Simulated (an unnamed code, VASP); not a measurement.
# SnO in VASP and in the unnamed code

File INCAR:

```
SYSTEM = SnO
  ALGO = Normal
  DIPOL = 0.5 0.5 0.403
  EDIFF = 1E-6
  ENCUT = 520
  GGA = PE
  GGA_COMPAT = .False.
  IDIPOL = 3
  ISIF = 2
  ISMEAR = 0
  IVDW = 12
  LASPH = .True.
  LCHARG = .False.
  LDIPOL = .True.
  LREAL = .False.
  LWAVE = .False.
  NBANDS = 50
  NELM = 120
  NELMDL = -8
  PREC = Accurate
  SIGMA = 0.05
```

The input KPOINTS:

```
k-points
0
Gamma
  7 7 1
  0 0 0
```

POSCAR

```
SnO
1.0
    3.8201708766      0.0000000000      0.0000000000
    0.0000000000      3.8201708766      0.0000000000
    0.0000000000      0.0000000000     22.2260720666
Sn O
4 4
Direct
    0.5000000000      0.0000000000      0.2024649244
    0.0000000000      0.5000000000      0.3087831270
    0.3750000000      1.0000000000      0.4977503897
   -0.1250000000      1.5000000000      0.6040685923
    0.0000000000      0.0000000000      0.2556240257
    0.5000000000      0.5000000000      0.2556240257
   -0.1250000000      1.0000000000      0.5509094910
    0.3750000000      1.5000000000      0.5509094910
```

Input for the unnamed code:

```yaml
crystal:
  lattice:
    - [3.8201708766, 0.0, 0.0]
    - [0.0, 3.8201708766, 0.0]
    - [0.0, 0.0, 22.2260720666]
  atoms:
    - { symbol: Sn, position: [0.5, 0.0, 0.2024649244] }
    - { symbol: O, position: [0.0, 0.0, 0.2556240257] }
    - { symbol: O, position: [0.5, 0.5, 0.2556240257] }
    - { symbol: Sn, position: [0.0, 0.5, 0.308783127] }
    - { symbol: Sn, position: [0.375, 1.0, 0.4977503897] }
    - { symbol: O, position: [-0.125, 1.0, 0.550909491] }
    - { symbol: O, position: [0.375, 1.5, 0.550909491] }
    - { symbol: Sn, position: [-0.125, 1.5, 0.6040685923] }
basis:
  ecutwfc: 420
kpoints:
  mp_grid: { grid: [7, 7, 1] }
hamiltonian:
  xc: pbe
  pseudopotentials: { kind: paw, paw: { folder: soft_1 } }
  dispersion: d3bj
scf:
  occupations: { method: gaussian, width: 0.05 }
output:
  forces: true
  eigenvalues: true
efield:
  axis: 3
  dipole_correction: true
  ramp_width: 0.04
```

Alike in both runs: task single point; functional PBE; dispersion D3(BJ); k mesh 7 × 7 × 1; occupations gaussian, width 0.05 eV; no spin polarisation.

|  | VASP | unnamed code |
| --- | --- | --- |
| version | VASP 6.6.1 | unnamed code |
| potentials or method | VASP PAW PBE potentials, release 64 (Sn_d, O) | scalar-relativistic, plane waves, PAW |
| plane-wave cutoff (eV) | 520 | 420 |
| valence electrons in the cell | 80 | 80 |

```tsv
	VASP	unnamed code	unnamed code less VASP
gap on the k mesh at the Fermi level (eV)	2.57	2.61	+0.045
least direct gap on the mesh (eV)	2.59	2.63	+0.044
rms of the force components (eV/Å)	0.057	0.026	-0.0318
```

How long it took:

|  | VASP | unnamed code |
| --- | --- | --- |
| wall time | not given | 54 s |
| run on | 1 core | 1 thread |
| processor | virtual AMD Turin | Arm Neoverse N1 |
| launch command | `mpirun -np 1 vasp_std > vasp.out` | `dft run input.yaml --threads 1 --pin off --max-ram 3072MiB --backend cpu --events-out ev --progress --plain --runs-dir out` |

Each time is that of a single run on a shared host, so it is rough. A run may also have computed things that aren't shown. The unnamed code was a development build.
